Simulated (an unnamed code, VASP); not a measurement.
**Two plane-wave programs on CsSnBr3**

The input INCAR:

```
SYSTEM = CsSnBr3
  ALGO = Normal
  EDIFF = 1E-6
  ENCUT = 500
  GGA = PE
  GGA_COMPAT = .FALSE.
  ISIF = 2
  ISMEAR = 0
  LASPH = .TRUE.
  LCHARG = .FALSE.
  LREAL = .FALSE.
  LWAVE = .FALSE.
  NBANDS = 30
  NELM = 120
  PREC = Accurate
  SIGMA = 0.05
```

KPOINTS

```
k-points
0
G
  4 4 4
  0 0 0
```

File POSCAR:

```
CsSnBr3
1.0
    5.8411490944      0.0000000000      0.0000000000
    0.0000000000      5.8411490944      0.0000000000
    0.0000000000      0.0000000000      5.8411490944
Cs Sn Br
1 1 3
Direct
    0.0000000000      0.0000000000      0.0000000000
    0.5000000000      0.5000000000      0.5000000000
    0.5000000000      0.5000000000      0.0000000000
    0.5000000000      0.0000000000      0.5000000000
    0.0000000000      0.5000000000      0.5000000000
```

Input for the unnamed code:

```yaml
crystal:
  lattice:
    - [5.8411490944, 0.0, 0.0]
    - [0.0, 5.8411490944, 0.0]
    - [0.0, 0.0, 5.8411490944]
  atoms:
    - { symbol: Cs, position: [0.0, 0.0, 0.0] }
    - { symbol: Sn, position: [0.5, 0.5, 0.5] }
    - { symbol: Br, position: [0.5, 0.5, 0.0] }
    - { symbol: Br, position: [0.5, 0.0, 0.5] }
    - { symbol: Br, position: [0.0, 0.5, 0.5] }
kpoints:
  mp_grid: { grid: [4, 4, 4] }
hamiltonian:
  xc: pbe
scf:
  occupations: { method: gaussian, width: 0.05 }
  n_extra_bands: 5
output:
  forces: true
  stress: true
  eigenvalues: true
```

Alike in both runs: task single point; functional PBE; k mesh 4 × 4 × 4; occupations gaussian, width 0.05 eV; no spin polarisation.

|  | VASP | unnamed code |
| --- | --- | --- |
| version | VASP 6.6.1 | unnamed code |
| potentials or method | VASP PAW PBE potentials, release 64 (Cs_sv, Sn_d, Br) | plane waves |
| plane-wave cutoff (eV) | 500 | 420 |
| valence electrons in the cell | 44 | 44 |

```csv
,VASP,unnamed code,unnamed code less VASP
gap on the k mesh at the Fermi level (eV),0.50,0.50,0.000
pressure (GPa),0.7,0.7,+0.01
```

With one functional, cell and mesh, what is left measures potentials, basis and numerics.

Spin-orbit coupling is off throughout.

How long it took:

- unnamed code: 1.2 s of wall time on 4 threads of an Arm Neoverse V2, started by `dft run input.yaml --threads 4 --pin off --max-ram 4608MiB --backend cpu --events-out ev --progress --plain --runs-dir out`.

Each time is that of a single run on a shared host, so it is rough. A run may also have computed things that aren't shown. The unnamed code was a development build.
